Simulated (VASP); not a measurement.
# AlN (P6_3mc) in VASP: a series of runs

AlN is run at these levels: LDA, PBEsol; tasks: vibrations by perturbation theory, elastic constants.

All numbers are computed with VASP 6.6.1; they aren't measurements. Logs are shortened: lines on timing, memory, paths and dates and some standing lists are left out, and cuts for length are marked.

### 1 The cell of the first run

It takes space group P6_3mc (No. 186, hexagonal). Conventional cell: a = 3.113 Å, b = 3.113 Å, c = 4.981 Å, α = 90.00°, β = 90.00°, γ = 120.00°. Al (site symmetry 3m) has 4 N at 1.89 Å within 2.5 Å. Within 2.5 Å of N (site symmetry 3m) lie 4 Al at 1.89 Å.

### 2 Vibrations by perturbation theory, LDA

INCAR

```
ALGO = Normal ; EDIFF = 1E-8
ENCUT = 520 ; GGA = CA
IBRION = 8 ; ISIF = 2
ISMEAR = 0 ; LASPH = T
LCHARG = F ; LEPSILON = T
LREAL = F ; LWAVE = F
NBANDS = 16 ; NELM = 60
NSW = 1 ; PREC = Accurate
SIGMA = 0.01
```

KPOINTS

```
k-points
0
Gamma
  7 7 5
```

POSCAR

```
AlN
1.0
    3.1130000000      0.0000000000      0.0000000000
   -1.5565000000      2.6959370820      0.0000000000
    0.0000000000      0.0000000000      4.9810000000
Al N
2 2
Direct
    0.6666666667      0.3333333333      0.5000000000
    0.3333333333      0.6666666667      0.0000000000
    0.6666666667      0.3333333333      0.8800000000
    0.3333333333      0.6666666667      0.3800000000
```

Potentials or basis: VASP PAW LDA potentials, release 64 (Al, N).

The run is started by

```
$ cat potpaw_LDA.64/Al/POTCAR potpaw_LDA.64/N/POTCAR > POTCAR
$ mpirun -np 1 vasp_std > vasp.out
```

OUTCAR:

```text
EDIFF = 1E-8
   ENCUT = 520
   GGA = CA
   IBRION = 8
   ISIF = 2
   ISMEAR = 0
   LASPH = T
   LEPSILON = T
   LREAL = F
   NELM = 60
   NSW = 1
   PREC = Accurate

 ion  position               nearest neighbor table
   1  0.667  0.333  0.500-   3 1.89   4 1.89   4 1.89   4 1.89   2 3.07   2 3.07   2 3.07   2 3.07
                             2 3.07   2 3.07
   2  0.333  0.667  0.000-   4 1.89   3 1.89   3 1.89   3 1.89   1 3.07   1 3.07   1 3.07   1 3.07
                             1 3.07   1 3.07
   3  0.667  0.333  0.880-   1 1.89   2 1.89   2 1.89   2 1.89
   4  0.333  0.667  0.380-   2 1.89   1 1.89   1 1.89   1 1.89

  LATTYP: Found a hexagonal cell.
 ALAT       =     3.1130000000
 C/A-ratio  =     1.6000642467

  Lattice vectors:

 A1 = (   3.1130000000,   0.0000000000,   0.0000000000)
 A2 = (  -1.5565000000,   2.6959370820,   0.0000000000)
 A3 = (   0.0000000000,   0.0000000000,   4.9810000000)

Analysis of symmetry for initial positions (statically):
=====================================================================
 Subroutine PRICEL returns:
 Original cell was already a primitive cell.

 Routine SETGRP: Setting up the symmetry group for a
 hexagonal supercell.

 Subroutine GETGRP returns: Found 12 space group operations
 (whereof  6 operations were pure point group operations)
 out of a pool of 24 trial point group operations.

The static configuration has the point symmetry C_3v.
 The point group associated with its full space group is C_6v.

Analysis of symmetry for dynamics (positions and initial velocities):
=====================================================================
 Subroutine PRICEL returns:
 Original cell was already a primitive cell.

 Routine SETGRP: Setting up the symmetry group for a
 hexagonal supercell.

 Subroutine GETGRP returns: Found 12 space group operations
 (whereof  6 operations were pure point group operations)
 out of a pool of 24 trial point group operations.

The dynamic configuration has the point symmetry C_3v.
 The point group associated with its full space group is C_6v.

 Subroutine INISYM returns: Found 12 space group operations
 (whereof  6 operations are pure point group operations),
 and found     1 'primitive' translations

----------------------------------------------------------------------------------------

                                     Primitive cell

  volume of cell :      41.8028

  direct lattice vectors                    reciprocal lattice vectors
     3.113000000  0.000000000  0.000000000     0.321233537  0.185464269  0.000000000
    -1.556500000  2.695937082  0.000000000     0.000000000  0.370928538  0.000000000
     0.000000000  0.000000000  4.981000000     0.000000000  0.000000000  0.200762899

  length of vectors
     3.113000000  3.113000000  4.981000000     0.370928538  0.370928538  0.200762899

  position of ions in fractional coordinates (direct lattice)
     0.666666667  0.333333333  0.500000000
     0.333333333  0.666666667  0.000000000
     0.666666667  0.333333333  0.880000000
     0.333333333  0.666666667  0.380000000

  ion indices of the primitive-cell ions
   primitive index   ion index
                 1           1
                 2           2
                 3           3
                 4           4

----------------------------------------------------------------------------------------

 KPOINTS: k-points

Automatic generation of k-mesh.
 Grid dimensions read from file:
 generate k-points for:    7    7    5

 Generating k-lattice:

  Cartesian coordinates                     Fractional coordinates (reciprocal lattice)
     0.045890505  0.026494896  0.000000000     0.142857143  0.000000000  0.000000000
     0.000000000  0.052989791  0.000000000     0.000000000  0.142857143  0.000000000
     0.000000000  0.000000000  0.040152580     0.000000000  0.000000000  0.200000000
[... 604 lines left out ...]
  free energy    TOTEN  =        -0.42901149 eV

  energy without entropy =       -0.42901149

------------------------ aborting loop because EDIFF is reached ----------------------------------------

--------------------------------------- Ionic step        2  -------------------------------------------

------------------------ aborting loop because EDIFF is reached ----------------------------------------

--------------------------------------- Ionic step        3  -------------------------------------------

------------------------ aborting loop because EDIFF is reached ----------------------------------------

 PIEZOELECTRIC TENSOR FIELD DIRECTION 3  (e Angst)
 -----------------------------------------------------------------------------
     0.68661  0.00000 -0.00000           (  0.00958  0.00000 -0.00000)
     0.00000  0.68661  0.00000           (  0.00000  0.00958  0.00000)
     0.00000  0.00000 -1.02878           ( -0.00000  0.00000 -0.01405)

 PIEZOELECTRIC TENSOR FIELD DIRECTION 3  (C/m^2)
 -----------------------------------------------------------------------------
     0.26316  0.00000 -0.00000
     0.00000  0.26316  0.00000
     0.00000  0.00000 -0.39430

[... ionic steps 4 to 9 ...]

--------------------------------------- Ionic step       10  -------------------------------------------

------------------------ aborting loop because EDIFF is reached ----------------------------------------

[... ionic steps 11 to 11 ...]

--------------------------------------- Ionic step       12  -------------------------------------------

 Free energy of the ion-electron system (eV)
  ---------------------------------------------------
  ---------------------------------------------------
  free energy    TOTEN  =        -0.24993590 eV

  energy without entropy =       -0.24993590

------------------------ aborting loop because EDIFF is reached ----------------------------------------

 INTERNAL STRAIN TENSOR  FOR ION    3  DIRECTION 3   (eV/Angst):
 -----------------------------------------------------------------------------
     5.19681 -0.00000  0.00000
    -0.00000  5.19681  0.00000
    -0.00000  0.00000-12.51294

 MACROSCOPIC STATIC DIELECTRIC TENSOR (including local field effects in DFT)
 ------------------------------------------------------
           4.466444     0.000000     0.000000
           0.000000     4.466444     0.000000
           0.000000     0.000000     4.644397
 ------------------------------------------------------

 PIEZOELECTRIC TENSOR (including local field effects)  for field in x, y, z        (e  Angst)
          XX          YY          ZZ          XY          YZ          ZX
  --------------------------------------------------------------------------------
  x     0.00000     0.00000     0.00000     0.00000     0.00000     0.89269
  y    -0.00000     0.00000     0.00000     0.00000     0.89269     0.00000
  z     0.68661     0.68661    -1.02878     0.00000     0.00000     0.00000

 PIEZOELECTRIC TENSOR (including local field effects)  for field in x, y, z        (C/m^2)
          XX          YY          ZZ          XY          YZ          ZX
  --------------------------------------------------------------------------------
  x     0.00000     0.00000     0.00000     0.00000     0.00000     0.34214
  y    -0.00000     0.00000     0.00000     0.00000     0.34214     0.00000
  z     0.26316     0.26316    -0.39430     0.00000     0.00000     0.00000

 BORN EFFECTIVE CHARGES (including local field effects) (in |e|, cummulative output)
 ---------------------------------------------------------------------------------
 ion    1
    1     2.51638     0.00000     0.00000
    2     0.00000     2.51638     0.00000
    3     0.00000     0.00000     2.66768
 ion    2
    1     2.51638    -0.00000     0.00000
    2    -0.00000     2.51638    -0.00000
    3     0.00000    -0.00000     2.66768
 ion    3
    1    -2.51638     0.00000     0.00000
    2     0.00000    -2.51638     0.00000
    3     0.00000     0.00000    -2.66768
 ion    4
    1    -2.51638     0.00000     0.00000
    2     0.00000    -2.51638     0.00000
    3     0.00000     0.00000    -2.66768

 INTERNAL STRAIN TENSOR FOR ION    4 for displacements in x,y,z  (eV/Angst):
          X           Y           Z          XY          YZ          ZX
  --------------------------------------------------------------------------------
  x    -0.00000     0.00000     0.00000    -9.79355    -0.00000     4.99375
  y    -9.79355     9.79355    -0.00000     0.00000     5.13802     0.00000
  z     5.19681     5.19681   -12.51294     0.00000     0.00000     0.00000

 SECOND DERIVATIVES (NOT SYMMETRIZED)
 ------------------------------------
               1X          1Y          1Z          2X          2Y          2Z          3X          3Y          3Z          4X          4Y          4Z
  1X   -15.162148    0.000000    0.000000    0.654876   -0.000000   -0.000000    1.494193    0.000000   -0.000000   13.013079    0.000000   -0.000000
  1Y     0.000000  -15.162148    0.000000    0.000000    0.654876    0.000000    0.000000    1.494193    0.000000   -0.000000   13.013079    0.000000
  1Z     0.000000   -0.000000  -21.582709    0.000000    0.000000    8.442778    0.000000   -0.000000    6.663122    0.000000   -0.000000    6.476808
  2X     0.654876   -0.000000    0.000000  -15.162148    0.000000    0.000000   13.013079    0.000000    0.000000    1.494193    0.000000    0.000000
  2Y     0.000000    0.654876    0.000000   -0.000000  -15.162148    0.000000   -0.000000   13.013079    0.000000    0.000000    1.494193    0.000000
  2Z     0.000000    0.000000    8.442778    0.000000    0.000000  -21.582709    0.000000    0.000000    6.476808   -0.000000    0.000000    6.663122
  3X     1.494883    0.000000   -0.000000   13.013733    0.000000    0.000000  -15.214095   -0.000000    0.000000    0.705479    0.000000    0.000000
  3Y    -0.000000    1.494883    0.000000    0.000000   13.013733    0.000000    0.000000  -15.214095    0.000000    0.000000    0.705479    0.000000
  3Z     0.000000    0.000000    6.645983   -0.000000    0.000000    6.488596   -0.000000    0.000000  -20.056946    0.000000    0.000000    6.922367
  4X    13.013733    0.000000   -0.000000    1.494883    0.000000    0.000000    0.705479    0.000000   -0.000000  -15.214095   -0.000000    0.000000
  4Y     0.000000   13.013733    0.000000   -0.000000    1.494883   -0.000000    0.000000    0.705479    0.000000    0.000000  -15.214095    0.000000
  4Z     0.000000   -0.000000    6.488596    0.000000    0.000000    6.645983   -0.000000    0.000000    6.922367    0.000000    0.000000  -20.056946

 Eigenvectors and eigenvalues of the dynamical matrix
 ----------------------------------------------------

   1 f  =   21.701885 THz   136.356965 2PiTHz  723.896961 cm-1    89.751744 meV
             X         Y         Z           dx          dy          dz
      1.556500  0.898646  2.490500     0.000000   -0.000000    0.007678
     -0.000000  1.797291  0.000000     0.000000   -0.000000   -0.007678
      1.556500  0.898646  4.383280    -0.000000    0.000000   -0.707065
     -0.000000  1.797291  1.892780    -0.000000    0.000000    0.707065
[... 71 lines left out ...]
  12 f/i=    0.001803 THz     0.011327 2PiTHz    0.060132 cm-1     0.007455 meV
             X         Y         Z           dx          dy          dz
      1.556500  0.898646  2.490500    -0.000000   -0.000000   -0.573703
     -0.000000  1.797291  0.000000    -0.000000   -0.000000   -0.573703
      1.556500  0.898646  4.383280    -0.000000   -0.000000   -0.413358
     -0.000000  1.797291  1.892780    -0.000000   -0.000000   -0.413358

--------------------------------------------------------------------------------------------------------

 MACROSCOPIC STATIC DIELECTRIC TENSOR IONIC CONTRIBUTION
 ------------------------------------------------------
           3.778666    -0.000000    -0.000000
          -0.000000     3.778666    -0.000000
          -0.000000    -0.000000     4.689788
 ------------------------------------------------------

 ELASTIC MODULI CONTR FROM IONIC RELAXATION (kBar)
 Direction    XX          YY          ZZ          XY          YZ          ZX
 --------------------------------------------------------------------------------
 XX        -625.1883    309.0227    380.6744     -0.0000     -0.0000     -0.0000
 YY         309.0227   -625.1883    380.6744      0.0000      0.0000      0.0000
 ZZ         380.6744    380.6744   -916.6906      0.0000     -0.0000     -0.0000
 XY          -0.0000      0.0000      0.0000   -467.1055      0.0000     -0.0000
 YZ          -0.0000      0.0000     -0.0000      0.0000   -125.5850      0.0000
 ZX          -0.0000      0.0000     -0.0000     -0.0000      0.0000   -130.0494
 --------------------------------------------------------------------------------

 PIEZOELECTRIC TENSOR IONIC CONTR  for field in x, y, z        (C/m^2)
          XX          YY          ZZ          XY          YZ          ZX
  --------------------------------------------------------------------------------
  x    -0.00000     0.00000    -0.00000    -0.00000     0.00000    -0.65962
  y    -0.00000     0.00000    -0.00000     0.00000    -0.64820     0.00000
  z    -0.81020    -0.81020     1.95101    -0.00000     0.00000     0.00000
```

It took 7.8 min on 1 thread of AMD EPYC 7R43 (Zen 3), shared host; peak memory 0.28 GiB.

Results:

- Electronic dielectric tensor (diagonal): 4.47, 4.47, 4.64
- Born charges (mean of the diagonal): Al +2.57; N -2.57 e
- Highest phonon frequency at Γ, LO-TO splitting left out: 724 cm⁻¹

Phonon frequencies in cm⁻¹ (negative: imaginary):
```csv
q point,frequencies
"(0.000, 0.000, 0.000)",0 0 0 238 238 550 623 642 642 654 654 724
```

Electronic dielectric tensor:
```
4.47 0.00 0.00
0.00 4.47 0.00
0.00 0.00 4.64
```

Born effective charge tensors (e):
atom 1, Al
```
2.52 0.00 0.00
0.00 2.52 0.00
0.00 0.00 2.67
```
atom 2, Al
```
2.52 0.00 0.00
0.00 2.52 0.00
0.00 0.00 2.67
```
atom 3, N
```
-2.52  0.00  0.00
 0.00 -2.52  0.00
 0.00  0.00 -2.67
```
atom 4, N
```
-2.52  0.00  0.00
 0.00 -2.52  0.00
 0.00  0.00 -2.67
```

Caveat: the cell wasn't relaxed at this level first, which shifts response properties.

### 3 Elastic constants, LDA

INCAR

```
SYSTEM = AlN
  PREC = Accurate
  ENCUT = 600
  EDIFF = 1E-8
  ISMEAR = 0
  SIGMA = 0.01
  LREAL = .FALSE.
  LASPH = .TRUE.
  NELM = 100
  ALGO = Normal
  ISIF = 3
  LWAVE = .FALSE.
  LCHARG = .FALSE.
  NBANDS = 16
  IBRION = 6
  NFREE = 2
  POTIM = 0.015
  NSW = 1
```

KPOINTS

```
Automatic mesh
0
G
  7 7 5
  0 0 0
```

POSCAR is that of step 2.

Potentials or basis: VASP PAW LDA potentials, release 64 (Al, N).

The run is started by

```
$ cat potpaw_LDA.64/Al/POTCAR potpaw_LDA.64/N/POTCAR > POTCAR
$ mpirun -np 1 vasp_std > vasp.out
```

It took 20 min on 1 thread of AMD EPYC 9R45, shared host; peak memory 0.26 GiB.

The run converged. Its results:

- Voigt bulk modulus: 195 GPa
- Highest phonon frequency at Γ, LO-TO splitting left out: 724 cm⁻¹

Phonon frequencies in cm⁻¹ (negative: imaginary):
```tsv
q point	frequencies
(0.000, 0.000, 0.000)	0 0 0 238 238 550 623 642 642 654 654 724
```

Elastic tensor in Voigt notation (GPa, in the Cartesian axes of the cell as first typed):
```
377 125  96   0   0   0
125 377  96   0   0   0
 96  96 365   0   0   0
  0   0   0 113   0   0
  0   0   0   0 113   0
  0   0   0   0   0 126
```

Clamped-ion elastic tensor (GPa):
```
440  93  58   0   0   0
 93 440  58   0   0   0
 58  58 457   0   0   0
  0   0   0 127   0   0
  0   0   0   0 127   0
  0   0   0   0   0 174
```

Note on the elastic constants: the pressures along x, y and z are −4.7, −4.7 and −3.0 GPa, from the first "in kB" line of OUTCAR. VASP's IBRION = 6 tables leave the pressure out of the nine constants of the upper-left block (C11, C12, …, C33). This is a convention, and it matters only for a stressed cell: the moduli and the test of stability need the slopes of stress against strain, which include it. So each of those nine had the mean of the pressures along its two axes added, and the others, such as C44, are unchanged. For a stress that isn't hydrostatic this is approximate, and the constants may still be off by about 1.7 GPa. That makes C11 377 GPa in place of 381, and the Voigt bulk modulus 195 GPa in place of 199.

Caveat: the cell is under stress, which shifts elastic constants.

### 4 Elastic constants, PBEsol

INCAR

```
PREC     = Accurate       # precision mode
ENCUT    = 600            # plane-wave cutoff, eV
EDIFF    = 1E-8           # SCF threshold, eV
ISMEAR   = 0              # smearing method
SIGMA    = 0.01           # smearing width, eV
LREAL    = False          # projectors in reciprocal space
LASPH    = True           # aspherical terms in the spheres
NELM     = 80             # most SCF steps
ALGO     = Normal         # electronic algorithm
ISIF     = 3              # what is computed and relaxed
LWAVE    = False          # write WAVECAR
LCHARG   = True           # write CHGCAR
GGA      = PS             # functional
IBRION   = 6              # ionic algorithm
NFREE    = 2            
POTIM    = 0.015          # step
NSW      = 1              # ionic steps
```

KPOINTS

```
Automatic mesh
0
Gamma
  7 7 5
```

POSCAR is that of step 3.

Potentials or basis: VASP PAW PBE potentials, release 64 (Al, N).

The run is started by

```
$ cat potpaw_PBE.64/Al/POTCAR potpaw_PBE.64/N/POTCAR > POTCAR
$ mpirun -np 1 vasp_std > vasp.out
```

It took 4 min on 1 thread of Intel Xeon 6975P-C (Granite Rapids), shared host; peak memory 0.28 GiB.

It converged, with:

```
Voigt bulk modulus                                      : 203 GPa
Highest phonon frequency at Γ, LO-TO splitting left out : 726 cm⁻¹
```

Phonon frequencies in cm⁻¹ (negative: imaginary):
```tsv
q point	frequencies
(0.000, 0.000, 0.000)	0 0 0 233 233 551 627 649 649 659 659 726
```

Elastic tensor in Voigt notation (GPa, in the Cartesian axes of the cell as first typed):
```
379 136 107   0   0   0
136 379 107   0   0   0
107 107 366   0   0   0
  0   0   0 110   0   0
  0   0   0   0 110   0
  0   0   0   0   0 122
```

Clamped-ion elastic tensor (GPa):
```
450 101  64   0   0   0
101 450  64   0   0   0
 64  64 468   0   0   0
  0   0   0 125   0   0
  0   0   0   0 125   0
  0   0   0   0   0 174
```

Note on the elastic constants: here the pressures along x, y and z are −0.41, −0.41 and 1.1 GPa, so each of the nine constants of the upper-left block (C11, C12, …, C33) had the mean of the pressures along its two axes added. For a stress that isn't hydrostatic this is approximate, and the constants may still be off by about 1.5 GPa. That makes C11 379 GPa in place of 380.

Caveat: the PAW data sets were made with another functional, which shifts forces and pressure a little.

(Part 1 of 2 ends here.)
